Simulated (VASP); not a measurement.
# PrScO (P4/mmm) in VASP: elastic constants with PBE

Aim: the elastic constants of PrScO with PBE.

Program: VASP 6.6.1. These are calculated values, not measurements. Logs are shortened: lines on timing, memory, paths and dates and some standing lists are left out, and cuts for length are marked.

### Step 1. The cell of the first run

Symmetry: P4/mmm, No. 123, tetragonal system. The conventional cell has a = 3.719 Å, b = 3.719 Å, c = 4.222 Å, α = 90.00°, β = 90.00°, γ = 90.00°. Within 3.5 Å of Pr (site symmetry 4/mmm) lie 4 O at 2.63 Å and 8 Sc at 3.37 Å. Sc (site symmetry 4/mmm) has 2 O at 2.11 Å within 2.8 Å. O (site symmetry 4/mmm) has 2 Sc at 2.11 Å and 4 Pr at 2.63 Å within 2.8 Å.

### Step 2. Elastic constants, PBE

Input file INCAR:

```
ALGO     = Normal         # electronic algorithm
EDIFF    = 1E-8           # SCF threshold, eV
ENCUT    = 600            # plane-wave cutoff, eV
GGA      = PE             # functional
GGA_COMPAT= F            
IBRION   = 6              # ionic algorithm
ISIF     = 3              # what is computed and relaxed
ISMEAR   = 0              # smearing method
KPAR     = 4            
LASPH    = T              # aspherical terms in the spheres
LCHARG   = T              # write CHGCAR
LMAXMIX  = 6              # l up to which the mixer works
LREAL    = F              # projectors in reciprocal space
LWAVE    = F              # write WAVECAR
NBANDS   = 21             # bands
NELM     = 200            # most SCF steps
NFREE    = 2            
NSW      = 1              # ionic steps
POTIM    = 0.015          # step
PREC     = Accurate       # precision mode
SIGMA    = 0.1            # smearing width, eV
```

Input file KPOINTS:

```
k-points
0
Gamma
  10 10 8
```

Input file POSCAR:

```
PrScO
1.0
    3.7187184948      0.0000000000      0.0000000000
    0.0000000000      3.7187184948      0.0000000000
    0.0000000000      0.0000000000      4.2220819281
Pr Sc O
1 1 1
Direct
    0.0000000000      0.0000000000      0.5000000000
    0.5000000000      0.5000000000      0.0000000000
    0.5000000000      0.5000000000      0.5000000000
```

Potentials or basis: VASP PAW PBE potentials, release 64 (Pr_3, Sc_sv, O), 4f in core.

Started as:

```
> cat potpaw_PBE.64/Pr_3/POTCAR potpaw_PBE.64/Sc_sv/POTCAR potpaw_PBE.64/O/POTCAR > POTCAR
> mpirun -np 4 vasp_std > vasp.out
```

OUTCAR:

```text
EDIFF = 1E-8
   ENCUT = 600
   GGA = PE
   IBRION = 6
   ISIF = 3
   ISMEAR = 0
   LASPH = T
   LREAL = F
   NELM = 200
   NFREE = 2
   NSW = 1
   POTIM = 0.015
   PREC = Accurate

 ion  position               nearest neighbor table
   1  0.000  0.000  0.500-   3 2.63   3 2.63   3 2.63   3 2.63   2 3.37   2 3.37   2 3.37   2 3.37
                             2 3.37   2 3.37   2 3.37   2 3.37
   2  0.500  0.500  0.000-   3 2.11   3 2.11   1 3.37   1 3.37   1 3.37   1 3.37   1 3.37   1 3.37
                             1 3.37   1 3.37
   3  0.500  0.500  0.500-   2 2.11   2 2.11   1 2.63   1 2.63   1 2.63   1 2.63

  LATTYP: Found a simple tetragonal cell.
 ALAT       =     3.7187184948
 C/A-ratio  =     1.1353593809

  Lattice vectors:

 A1 = (   3.7187184948,   0.0000000000,   0.0000000000)
 A2 = (   0.0000000000,   3.7187184948,   0.0000000000)
 A3 = (   0.0000000000,   0.0000000000,   4.2220819281)

Analysis of symmetry for initial positions (statically):
=====================================================================
 Subroutine PRICEL returns:
 Original cell was already a primitive cell.

 Routine SETGRP: Setting up the symmetry group for a
 simple tetragonal supercell.

 Subroutine GETGRP returns: Found 16 space group operations
 (whereof 16 operations were pure point group operations)
 out of a pool of 16 trial point group operations.

The static configuration has the point symmetry D_4h.

Analysis of symmetry for dynamics (positions and initial velocities):
=====================================================================
 Subroutine PRICEL returns:
 Original cell was already a primitive cell.

 Routine SETGRP: Setting up the symmetry group for a
 simple tetragonal supercell.

 Subroutine GETGRP returns: Found 16 space group operations
 (whereof 16 operations were pure point group operations)
 out of a pool of 16 trial point group operations.

The dynamic configuration has the point symmetry D_4h.

 Subroutine INISYM returns: Found 16 space group operations
 (whereof 16 operations are pure point group operations),
 and found     1 'primitive' translations

----------------------------------------------------------------------------------------

                                     Primitive cell

  volume of cell :      58.3866

  direct lattice vectors                    reciprocal lattice vectors
     3.718718495  0.000000000  0.000000000     0.268909841  0.000000000  0.000000000
     0.000000000  3.718718495  0.000000000     0.000000000  0.268909841  0.000000000
     0.000000000  0.000000000  4.222081928     0.000000000  0.000000000  0.236849975

  length of vectors
     3.718718495  3.718718495  4.222081928     0.268909841  0.268909841  0.236849975

  position of ions in fractional coordinates (direct lattice)
     0.000000000  0.000000000  0.500000000
     0.500000000  0.500000000  0.000000000
     0.500000000  0.500000000  0.500000000

  ion indices of the primitive-cell ions
   primitive index   ion index
                 1           1
                 2           2
                 3           3

[... 115 lines left out ...]
 Free energy of the ion-electron system (eV)
  ---------------------------------------------------
  ext. energy  EPLUGINS =         0.00000000
  ---------------------------------------------------
  free energy    TOTEN  =       -21.88041920 eV

  energy without entropy =      -21.87530375  energy(sigma->0) =      -21.87786147

------------------------ aborting loop because EDIFF is reached ----------------------------------------

  FORCE on cell =-STRESS in cart. coord.  units (eV):
  Direction    XX          YY          ZZ          XY          YZ          ZX
  --------------------------------------------------------------------------------------
  -------------------------------------------------------------------------------------
  Total       -0.0102086     -0.0102086      0.3145570      0.0000000      0.0000000      0.0000000
  in kB       -0.2801337     -0.2801337      8.6317064      0.0000000      0.0000000      0.0000000
  external PRESSURE =       2.6904796 kB  Pullay stress =       0.0000000 kB
[... 92 lines left out ...]
  FREE ENERGIE OF THE ION-ELECTRON SYSTEM (eV)
  ---------------------------------------------------
  free  energy   TOTEN  =       -21.8748795200 eV

  energy  without entropy=      -21.8692446444  energy(sigma->0) =      -21.87206208

[... ionic steps 4 to 22 ...]

--------------------------------------- Ionic step       23  -------------------------------------------

 number of electron      27.9999999 magnetization

------------------------ aborting loop because EDIFF is reached ----------------------------------------
[... 69 lines left out ...]
--------------------------------------- Ionic step       25  -------------------------------------------

 number of electron      27.9999996 magnetization

 Free energy of the ion-electron system (eV)
  ---------------------------------------------------
  ext. energy  EPLUGINS =         0.00000000
  ---------------------------------------------------
  free energy    TOTEN  =       -21.87939228 eV

  energy without entropy =      -21.87426650  energy(sigma->0) =      -21.87682939

 E-fermi :   4.9215     XC(G=0): -10.5504

 val. band max:        4.8775479834   @ k =   0.3000   0.1000   0.3750
 cond. band min:       4.9388370472   @ k =   0.1000   0.1000   0.5000
 fundamental gap:      0.0612890638
 Fermi energy:         4.9214848166

 k-point     1 :       0.0000    0.0000    0.0000
  band No.  band energies     occupation
      1     -44.6521      2.00000
      2     -31.4067      2.00000
      3     -23.3856      2.00000
      4     -23.2759      2.00000
      5     -23.2759      2.00000
      6     -14.6425      2.00000
[... 565 lines left out ...]
     20       8.1815      0.00000
     21       9.3007      0.00000

 [... further k-points ...]

------------------------ aborting loop because EDIFF is reached ----------------------------------------

  FORCE on cell =-STRESS in cart. coord.  units (eV):
  Direction    XX          YY          ZZ          XY          YZ          ZX
  --------------------------------------------------------------------------------------
  -------------------------------------------------------------------------------------
  Total       -0.0090447     -0.0090447      0.3273368      0.0000000      0.0000000      0.0000000
  in kB       -0.2481952     -0.2481952      8.9823948      0.0000000      0.0000000      0.0000000
  external PRESSURE =       2.8286681 kB  Pullay stress =       0.0000000 kB
[... 18 lines left out ...]
  FREE ENERGIE OF THE ION-ELECTRON SYSTEM (eV)
  ---------------------------------------------------
  free  energy   TOTEN  =       -21.8793922778 eV

  energy  without entropy=      -21.8742665031  energy(sigma->0) =      -21.87682939

 INTERNAL STRAIN TENSORS FROM STRAINED CELLS
 ============================================

 INTERNAL STRAIN TENSOR FOR ION    1 for displacements in x,y,z  (eV/Angst):
          X           Y           Z          XY          YZ          ZX
  --------------------------------------------------------------------------------
  x     0.00000     0.00000     0.00000     0.00000     0.00000     0.00000
  y     0.00000     0.00000     0.00000    -0.00000     0.00000     0.00000
  z     0.00000     0.00000     0.00000     0.00000     0.00000     0.00000

 INTERNAL STRAIN TENSORS FROM DISPLACED ATOMS
 ============================================

 INTERNAL STRAIN TENSOR FOR ION    1 for displacements in x,y,z  (eV/Angst):
          X           Y           Z          XY          YZ          ZX
  --------------------------------------------------------------------------------
  x     0.00000     0.00000     0.00000     0.00000     0.00000     0.00000
  y     0.00000     0.00000     0.00000     0.00000     0.00000     0.00000
  z     0.00000     0.00000     0.00000     0.00000     0.00000     0.00000

 INTERNAL STRAIN TENSOR FOR ION    3 for displacements in x,y,z  (eV/Angst):
          X           Y           Z          XY          YZ          ZX
  --------------------------------------------------------------------------------
  x     0.00000     0.00000     0.00000     0.00000     0.00000     0.00000
  y     0.00000     0.00000     0.00000     0.00000     0.00000     0.00000
  z     0.00000     0.00000     0.00000     0.00000     0.00000     0.00000

 Eigenvectors and eigenvalues of the dynamical matrix
 ----------------------------------------------------

   1 f  =   13.255663 THz    83.287789 2PiTHz  442.161336 cm-1    54.820994 meV
             X         Y         Z           dx          dy          dz
      0.000000  0.000000  2.111041     0.000000    0.000000   -0.024312
      1.859359  1.859359  0.000000     0.000000    0.000000   -0.480164
      1.859359  1.859359  2.111041    -0.000000   -0.000000    0.876842
[... 43 lines left out ...]
   9 f/i=    0.002920 THz     0.018347 2PiTHz    0.097400 cm-1     0.012076 meV
             X         Y         Z           dx          dy          dz
      0.000000  0.000000  2.111041     0.551559    0.627580    0.000000
      1.859359  1.859359  0.000000     0.311408    0.354330    0.000000
      1.859359  1.859359  2.111041     0.186018    0.211657    0.000000

--------------------------------------------------------------------------------------------------------

 ELASTIC MODULI CONTR FROM IONIC RELAXATION (kBar)
 Direction    XX          YY          ZZ          XY          YZ          ZX
 --------------------------------------------------------------------------------
 XX           0.0000      0.0000      0.0000      0.0000      0.0000      0.0000
 YY           0.0000      0.0000      0.0000      0.0000      0.0000      0.0000
 ZZ           0.0000      0.0000      0.0000      0.0000      0.0000      0.0000
 XY           0.0000      0.0000      0.0000      0.0000      0.0000      0.0000
 YZ           0.0000      0.0000      0.0000      0.0000      0.0000      0.0000
 ZX           0.0000      0.0000      0.0000      0.0000      0.0000      0.0000
 --------------------------------------------------------------------------------

 TOTAL ELASTIC MODULI (kBar)
 Direction    XX          YY          ZZ          XY          YZ          ZX
 --------------------------------------------------------------------------------
 XX        1348.1337    484.1496    542.5413      0.0000      0.0000     -0.0000
 YY         484.1496   1348.1337    542.5413      0.0000     -0.0000      0.0000
 ZZ         542.5413    542.5413   2673.2413      0.0000      0.0000      0.0000
 XY           0.0000      0.0000      0.0000    700.2206      0.0000      0.0000
 YZ           0.0000     -0.0000      0.0000      0.0000    639.9437      0.0000
 ZX          -0.0000      0.0000      0.0000      0.0000      0.0000    639.9433
 --------------------------------------------------------------------------------
```

Run time: 9.9 min. Hardware: 4 MPI ranks of Intel Xeon 6975P-C (Granite Rapids), shared host; peak memory 0.75 GiB.

Results:

```yaml
Voigt_bulk_modulus: 95 GPa
Highest_phonon_frequency_at_Γ_LO-TO_splitting_left_out: 442 cm⁻¹
```

Phonon frequencies in cm⁻¹ (negative: imaginary):
```tsv
q point	frequencies
(0.000, 0.000, 0.000)	0 0 0 177 197 197 322 322 442
```

Elastic tensor in Voigt notation (GPa, in the Cartesian axes of the cell as first typed):
```
135  48  54   0   0   0
 48 135  54   0   0   0
 54  54 267   0   0   0
  0   0   0  64   0   0
  0   0   0   0  64   0
  0   0   0   0   0  70
```

Clamped-ion elastic tensor (GPa):
```
135  48  54   0   0   0
 48 135  54   0   0   0
 54  54 267   0   0   0
  0   0   0  64   0   0
  0   0   0   0  64   0
  0   0   0   0   0  70
```

Caveat: spin-orbit coupling is left out, which moves the levels of the heavy elements; the 4f electrons are frozen in the core, so they carry no moment and show no levels; the run has no spin polarisation. Spin polarisation is off, so any magnetic state and its effect on volume and gap are missing.
